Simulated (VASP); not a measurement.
# RaF2: relaxation of shape and atoms at fixed volume with PBE

The system is RaF2.

```
CELL_PARAMETERS angstrom
4.35478 0.00000 0.00000
-2.17739 3.77135 0.00000
0.00000 0.00000 5.84193
ATOMIC_POSITIONS crystal
Ra 0.00000 0.00000 0.00000
F 0.33333 0.66667 0.16897
F 0.66667 0.33333 0.83103
```

```json
{"Program": "VASP 6.6.1", "Task": "relaxation of shape and atoms at fixed volume", "Functional": "PBE", "Potentials or basis": "VASP PAW PBE potentials, release 64 (Ra_sv, F)", "Cutoff": "600 eV", "k mesh": "6 × 6 × 4", "Occupations": "gaussian, width 0.05 eV", "Spin": "no spin polarisation", "Dipole correction": "no", "Further INCAR settings": "ALGO = Normal; EDIFF = 1e-07; IBRION = 2; EDIFFG = -0.01; NSW = 60; ISIF = 4"}
```

```
Pressure after relaxing      : -0.1 GPa
Largest force after relaxing : 0.010 eV/Å
Band gap on the k mesh       : 5.13 eV (least direct gap 5.24 eV)
```

Forces in eV/Å, atoms in the order of the input:
```
Ra   0.000  0.000  0.000
F    0.000  0.000  0.010
F    0.000  0.000 -0.010
```

Final structure:
```
Ra F
1.0
     4.35478    0.00000    0.00000
    -2.17739    3.77135    0.00000
     0.00000    0.00000    5.84193
Ra F
1 2
Cartesian
  0.0000 0.0000 0.0000
  0.0000 2.5142 0.9871
  2.1774 1.2571 4.8548
```

Levels at points of the mesh, in eV from the valence-band top:
| k point | band 8 | band 9 | band 10 | band 11 | band 12 | band 13 | band 14 | band 15 | band 16 |
| --- | --- | --- | --- | --- | --- | --- | --- | --- | --- |
| (0.00, 0.00, 0.00) | -1.26 | -0.89 | -0.33 | -0.11 | -0.11 | 5.13 | 8.90 | 9.45 | 9.45 |
| (0.50, 0.00, 0.00) | -0.77 | -0.39 | -0.33 | -0.11 | -0.01 | 6.90 | 7.86 | 8.69 | 9.76 |
| (0.00, 0.00, 0.50) | -1.25 | -0.80 | -0.45 | -0.12 | -0.12 | 7.03 | 7.13 | 9.30 | 9.30 |
| (0.50, 0.00, 0.50) | -0.79 | -0.37 | -0.27 | -0.14 | 0.00 | 7.36 | 8.89 | 9.00 | 9.20 |

Wall time 39 s on 1 thread of AMD EPYC 7R13 Processor (Zen 3), on a shared host, peak memory 0.24 GiB.

Caveat: the relaxation stopped at its first step, so nothing moved; spin-orbit coupling is left out, which moves the levels of the heavy elements. A k mesh can miss the band edges.
